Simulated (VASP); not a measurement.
# GaN in VASP: single point with PBEsol+D3(BJ)

Aim: the single point of GaN with PBEsol+D3(BJ).

Program: VASP 6.6.1. These are calculated values, not measurements. Logs are shortened: lines on timing, memory, paths and dates and some standing lists are left out, and cuts for length are marked.

## (1) The cell of the first run

The cell holds a slab with vacuum, 2 atoms: a = 3.210 Å, b = 3.210 Å, c = 21.560 Å, α = 90.00°, β = 90.00°, γ = 120.00°.

## (2) Single point, PBEsol+D3(BJ)

The input, INCAR:

```
SYSTEM = GaN
ALGO = Normal
DIPOL = 0.5 0.5 0.648
EDIFF = 1E-6
ENCUT = 520
GGA = PS
GGA_COMPAT = .False.
IDIPOL = 3
ISIF = 2
ISMEAR = 0
IVDW = 12
LASPH = .True.
LCHARG = .False.
LDIPOL = .True.
LREAL = .False.
LWAVE = .False.
NBANDS = 16
NELM = 120
NELMDL = -8
PREC = Accurate
SIGMA = 0.04
```

The input, KPOINTS:

```
k-points
0
Gamma
  12 12 1
  0 0 0
```

The input, POSCAR:

```
GaN
1.0
    3.2095680750      0.0000000000      0.0000000000
   -1.6047840375      2.7795674882      0.0000000000
    0.0000000000      0.0000000000     21.5600000000
Ga N
1 1
Direct
    0.0000000000      0.0000000000      0.6468656593
    0.3333333333      0.6666666667      0.6483840952
```

Potentials or basis: VASP PAW PBE potentials, release 64 (Ga_d, N).

On the command line:

```bash
$ cat potpaw_PBE.64/Ga_d/POTCAR potpaw_PBE.64/N/POTCAR > POTCAR
$ mpirun -np 1 vasp_std > vasp.out
```

OUTCAR:

```text
SYSTEM = GaN
   EDIFF = 1E-6
   ENCUT = 520
   GGA = PS
   ISIF = 2
   ISMEAR = 0
   IVDW = 12
   LASPH = .True.
   LREAL = .False.
   NELM = 120
   NELMDL = -8
   PREC = Accurate
 IVDW          = 12

 ion  position               nearest neighbor table
   1  0.000  0.000  0.647-   2 1.85   2 1.85   2 1.85
   2  0.333  0.667  0.648-   1 1.85   1 1.85   1 1.85

  LATTYP: Found a hexagonal cell.
 ALAT       =     3.2095680750
 C/A-ratio  =     6.7174147724

  Lattice vectors:

 A1 = (   3.2095680750,   0.0000000000,   0.0000000000)
 A2 = (  -1.6047840375,   2.7795674882,   0.0000000000)
 A3 = (   0.0000000000,   0.0000000000,  21.5600000000)

Analysis of symmetry for initial positions (statically):
=====================================================================
 Subroutine PRICEL returns:
 Original cell was already a primitive cell.

 Routine SETGRP: Setting up the symmetry group for a
 hexagonal supercell.

 Subroutine GETGRP returns: Found  6 space group operations
 (whereof  6 operations were pure point group operations)
 out of a pool of 24 trial point group operations.

The static configuration has the point symmetry C_3v.

Analysis of symmetry for dynamics (positions and initial velocities):
=====================================================================
 Subroutine PRICEL returns:
 Original cell was already a primitive cell.

 Routine SETGRP: Setting up the symmetry group for a
 hexagonal supercell.

 Subroutine GETGRP returns: Found  6 space group operations
 (whereof  6 operations were pure point group operations)
 out of a pool of 24 trial point group operations.

The dynamic configuration has the point symmetry C_3v.

 Subroutine INISYM returns: Found  6 space group operations
 (whereof  6 operations are pure point group operations),
 and found     1 'primitive' translations

----------------------------------------------------------------------------------------

                                     Primitive cell

  volume of cell :     192.3413

  direct lattice vectors                    reciprocal lattice vectors
     3.209568075  0.000000000  0.000000000     0.311568403  0.179884101  0.000000000
    -1.604784037  2.779567488  0.000000000     0.000000000  0.359768203  0.000000000
     0.000000000  0.000000000 21.560000000     0.000000000  0.000000000  0.046382189

  length of vectors
     3.209568075  3.209568075 21.560000000     0.359768203  0.359768203  0.046382189

  position of ions in fractional coordinates (direct lattice)
     0.000000000  0.000000000  0.646865659
     0.333333333  0.666666667  0.648384095

  ion indices of the primitive-cell ions
   primitive index   ion index
                 1           1
                 2           2

----------------------------------------------------------------------------------------

 KPOINTS: k-points

Automatic generation of k-mesh.
 Grid dimensions read from file:
 generate k-points for:   12   12    1

 Generating k-lattice:

  Cartesian coordinates                     Fractional coordinates (reciprocal lattice)
     0.025964034  0.014990342  0.000000000     0.083333333  0.000000000  0.000000000
     0.000000000  0.029980684  0.000000000     0.000000000  0.083333333  0.000000000
     0.000000000  0.000000000  0.046382189     0.000000000  0.000000000  1.000000000

  Length of vectors
     0.029980684  0.029980684  0.046382189

  Shift w.r.t. Gamma in fractional coordinates (k-lattice)
     0.000000000  0.000000000  0.000000000

 Subroutine IBZKPT returns following result:
 ===========================================

 Found     19 irreducible k-points:

 Following reciprocal coordinates:
            Coordinates               Weight
  0.000000  0.000000  0.000000      1.000000
  0.083333  0.000000  0.000000      6.000000
  0.166667 -0.000000  0.000000      6.000000
  0.250000 -0.000000  0.000000      6.000000
  0.333333 -0.000000  0.000000      6.000000
  0.416667 -0.000000  0.000000      6.000000
[... 11 lines left out ...]
  0.333333  0.250000  0.000000     12.000000
  0.333333  0.333333  0.000000      2.000000
   k-points           NKPTS =     19   k-points in BZ     NKDIM =     19   number of bands    NBANDS=     16
   number of dos      NEDOS =    301   number of ions     NIONS =      2
   total plane-waves  NPLWV =  92160
   dimension x,y,z NGX =    24 NGY =   24 NGZ =  160
   dimension x,y,z NGXF=    48 NGYF=   48 NGZF=  320
   ions per type =               1   1
   NGX,Y,Z   is equivalent  to a cutoff of  12.43, 12.43, 12.34 a.u.
   NGXF,Y,Z  is equivalent  to a cutoff of  24.86, 24.86, 24.67 a.u.
 SYSTEM =  GaN
   PREC   = accura    normal or accurate (medium, high low for compatibility)
   ISTART =      0    job   : 0-new  1-cont  2-samecut
   ICHARG =      2    charge: 1-file 2-atom 10-const
   ISPIN  =      1    spin polarized calculation?
   LNONCOLLINEAR =      F non collinear calculations
   LSORBIT =      F    spin-orbit coupling
   LASPH  =      T    aspherical Exc in radial PAW
   ENCUT  =  520.0 eV  38.22 Ry    6.18 a.u.   5.97  5.97 40.09*2*pi/ulx,y,z
   NELM   =    120;   NELMIN=  2; NELMDL= -8     # of ELM steps
   EDIFF  = 0.1E-05   stopping-criterion for ELM
   LREAL  =      F    real-space projection
   EDIFFG = 0.1E-04   stopping-criterion for IOM
   NSW    =      0    number of steps for IOM
   IBRION =     -1    ionic relax: 0-MD 1-quasi-New 2-CG
   NFREE  =      0    steps in history (QN), initial steepest desc. (CG)
   ISIF   =      2    stress and relaxation
   ISYM   =      2    0-nonsym 1-usesym 2-fastsym
   POTIM  = 0.5000    time-step for ionic-motion
   TEBEG  =    0.0;   TEEND  =   0.0 temperature during run
   PSTRESS=    0.0 pullay stress
   NELECT =      18.0000    total number of electrons
   NUPDOWN=      -1.0000    fix difference up-down
   EMIN   =  10.00;   EMAX   =-10.00  energy-range for DOS
   EFERMI =   0.00;   METHOD = LEGACY
   ISMEAR =     0;   SIGMA  =   0.04  broadening in eV -4-tet -1-fermi 0-gaus
   EFERMI_NEDOS =   21; number of points for ismear=-14 and -15
   IALGO  =     38    algorithm
   IMIX   =      4    mixing-type and parameters
     AMIX     =   0.40;   BMIX     =  1.00
     AMIX_MAG =   1.60;   BMIX_MAG =  1.00
  volume/ion in A,a.u.               =      96.17       648.99
  Fermi-wavevector in a.u.,A,eV,Ry     =   0.743261  1.404560  7.516365  0.552437
  Thomas-Fermi vector in A             =   1.838335
   LORBIT       =      0    0 simple, 1 ext, 2 COOP (PROOUT), +10 PAW based schemes
   GGA     = PS    functional components
   LHFCALC =     F    Hartree Fock is set to
   AEXX    =    0.0000 exact exchange contribution
   IVDW    =    12    specifies the selected vdW correction
   LEPSILON=     F    determine dielectric tensor
   LRPA    =     F    only Hartree local field effects (RPA)
 non-spin polarized calculation
 Gauss-broadening in eV      SIGMA  =   0.04
  energy-cutoff  :      520.00
  volume of cell :      192.34
 maximum number of plane-waves:      5232
 NGX is ok and might be reduce to    24
   NGX = 11   NGY = 11   NGZ = 81

 dipolmoment           0.000000      0.000000     -0.000000 electrons x Angstroem

 number of electron      18.0000000 magnetization

 dipolmoment           0.000000      0.000000      0.009415 electrons x Angstroem

 Free energy of the ion-electron system (eV)
  ---------------------------------------------------
  ext. energy  EPLUGINS =         0.00000000
  ---------------------------------------------------
  free energy    TOTEN  =       -12.24354771 eV

  energy without entropy =      -12.24354771  energy(sigma->0) =      -12.24354771

 E-fermi :  -3.9270     XC(G=0):  -2.0485

 val. band max:       -4.1820078207   @ k =   0.3333   0.3333   0.0000
 cond. band min:      -1.9983964691   @ k =   0.0000   0.0000   0.0000
 fundamental gap:      2.1836113515
 Fermi energy:        -3.9269510749

 k-point     1 :       0.0000    0.0000    0.0000
  band No.  band energies     occupation
      1     -19.4372      2.00000
      2     -17.5253      2.00000
      3     -17.5253      2.00000
      4     -17.2703      2.00000
      5     -17.2703      2.00000
      6     -16.5947      2.00000
[... 8 lines left out ...]
     15       2.9149      0.00000
     16       3.2533      0.00000

 k-point     2 :       0.0833    0.0000    0.0000
  band No.  band energies     occupation
      1     -19.3834      2.00000
      2     -17.5287      2.00000
      3     -17.5055      2.00000
      4     -17.2789      2.00000
      5     -17.2715      2.00000
      6     -16.5579      2.00000
[... 8 lines left out ...]
     15       3.0672      0.00000
     16       3.3208      0.00000

 k-point     3 :       0.1667   -0.0000    0.0000
  band No.  band energies     occupation
      1     -19.2406      2.00000
      2     -17.5313      2.00000
      3     -17.4508      2.00000
      4     -17.3022      2.00000
      5     -17.2749      2.00000
      6     -16.4415      2.00000
[... 8 lines left out ...]
     15       3.4845      0.00000
     16       3.5287      0.00000

 k-point     4 :       0.2500   -0.0000    0.0000
  band No.  band energies     occupation
      1     -19.0609      2.00000
      2     -17.5183      2.00000
      3     -17.3743      2.00000
      4     -17.3332      2.00000
      5     -17.2792      2.00000
      6     -16.2293      2.00000
[... 8 lines left out ...]
     15       3.8849      0.00000
     16       4.0149      0.00000
[... 229 lines left out ...]
 k-point    17 :       0.2500    0.2500    0.0000
  band No.  band energies     occupation
      1     -18.7618      2.00000
      2     -17.5003      2.00000
      3     -17.3740      2.00000
      4     -17.3090      2.00000
      5     -17.2318      2.00000
      6     -15.3991      2.00000
[... 8 lines left out ...]
     15       5.4190      0.00000
     16       5.5859      0.00000

 k-point    18 :       0.3333    0.2500    0.0000
  band No.  band energies     occupation
      1     -18.7164      2.00000
      2     -17.4906      2.00000
      3     -17.3777      2.00000
      4     -17.3174      2.00000
      5     -17.2200      2.00000
      6     -15.1448      2.00000
[... 8 lines left out ...]
     15       6.3644      0.00000
     16       6.4345      0.00000

 k-point    19 :       0.3333    0.3333    0.0000
  band No.  band energies     occupation
      1     -18.6968      2.00000
      2     -17.4932      2.00000
      3     -17.3751      2.00000
      4     -17.3245      2.00000
      5     -17.2197      2.00000
      6     -15.0400      2.00000
[... 8 lines left out ...]
     15       7.1372      0.00000
     16       7.4330      0.00000

------------------------ aborting loop because EDIFF is reached ----------------------------------------

 vacuum level on the upper side and lower side of the slab       (xc-potential included)        -0.009        -0.200

 Edisp (eV)   -0.12842

 E8    (eV) :    -0.0838

  FORCE on cell =-STRESS in cart. coord.  units (eV):
  Direction    XX          YY          ZZ          XY          YZ          ZX
  --------------------------------------------------------------------------------------
  -------------------------------------------------------------------------------------
  Total      -1.18048    -1.18048    -0.01527    -0.00000     0.00000    -0.00000
  in kB      -9.83321    -9.83321    -0.12716    -0.00000     0.00000    -0.00000
  external pressure =       -6.60 kB  Pullay stress =        0.00 kB

 VOLUME and BASIS-vectors are now :
 -----------------------------------------------------------------------------
  energy-cutoff  :      520.00
  volume of cell :      192.34
      direct lattice vectors                 reciprocal lattice vectors
     3.209568075  0.000000000  0.000000000     0.311568403  0.179884101  0.000000000
    -1.604784037  2.779567488  0.000000000     0.000000000  0.359768203  0.000000000
     0.000000000  0.000000000 21.560000000     0.000000000  0.000000000  0.046382189

 POSITION                                       TOTAL-FORCE (eV/Angst)
 -----------------------------------------------------------------------------------
      0.00000      0.00000     13.94642         0.000000     -0.000000      0.129586
     -0.00000      1.85304     13.97916        -0.000000      0.000000     -0.129586
 -----------------------------------------------------------------------------------
    total drift:                                0.000006     -0.000002      0.000034

  FREE ENERGIE OF THE ION-ELECTRON SYSTEM (eV)
  ---------------------------------------------------
  free  energy   TOTEN  =       -12.3719673484 eV

  energy  without entropy=      -12.3719673484  energy(sigma->0) =      -12.37196735

 vacuum level on the upper side and lower side of the slab         1.208         1.014
```

Run time: 2.1 min. Hardware: 1 thread of Intel Xeon 8259CL, shared host; peak memory 0.3 GiB.

Results:

* Free energy: -12.3720 eV
* Largest force: 0.130 eV/Å
* Band gap on the k mesh: 2.18 eV (least direct gap 2.50 eV)
* Dispersion energy per atom: -0.064 eV

Forces on the atoms (eV/Å):
```
Ga   0.000  0.000  0.130
N    0.000  0.000 -0.130
```

Caveat: the PAW data sets were made with another functional, which shifts forces and pressure a little.
